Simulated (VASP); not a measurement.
A run of VASP 6.6.1 is set up as follows.

File INCAR:

```
SYSTEM = Sn2TeO3
PREC = Accurate
ENCUT = 600
EDIFF = 1E-7
ISMEAR = 0
SIGMA = 0.15
LREAL = .FALSE.
LASPH = .TRUE.
NELM = 120
ALGO = Normal
ISIF = 3
LWAVE = .FALSE.
LCHARG = .FALSE.
GGA = PE
IBRION = 2
NSW = 36
EDIFFG = -0.08
GGA_COMPAT = .FALSE.
NELMIN = 4
```

Contents of KPOINTS:

```
Automatic mesh
0
G
  3 3 2
  0 0 0
```

Contents of POSCAR:

```
Sn2TeO3
1.0
    4.2117261300      0.0000000000      0.0000000000
   -2.1058630600      3.6474618200      0.0000000000
    0.0000000000      0.0000000000      7.3905953900
Sn Te O
2 1 3
Direct
    0.0000000000      0.0000000000      0.7001731500
    0.0000000000      0.0000000000      0.2998268500
    0.0000000000      0.0000000000      0.0000000000
    0.4019428500      0.0000000000      0.0000000000
    0.0000000000      0.4019428500      0.0000000000
    0.5980571500      0.5980571500      0.0000000000
```

Potentials or basis: VASP PAW PBE potentials, release 64 (Sn_d, Te, O).

Command:

```console
$ cat potpaw_PBE.64/Sn_d/POTCAR potpaw_PBE.64/Te/POTCAR potpaw_PBE.64/O/POTCAR > POTCAR
$ mpirun -np 1 vasp_std > vasp.out
```

Task: Estimate the band gap on the k mesh.

Result: Zero (bands 26 and 27 overlap by 1.22 eV).

Task: Predict the relaxed volume.

Result: 31.60 Å³/atom.

Task: Predict the space group after relaxing (to 0.1 Å).

Result: P-62m (No. 189).

Stress tensor (GPa, compression positive):
```
 0.25  0.00  0.00
 0.00  0.25  0.00
 0.00  0.00 -0.16
```

Caveat: the k points lie up to 0.49 Å⁻¹ apart in the final cell, too coarse for converged energies and pressures of a metal; the volume moved by over 15 % at a fixed basis, so the end points are rough; spin-orbit coupling is left out, which moves the levels of the heavy elements.

The PBE cell relaxation behind this (6 atoms in its input) needed 12 min of wall time on one MPI rank of Intel Xeon 8481C. The host was shared with other jobs, which can slow a run.
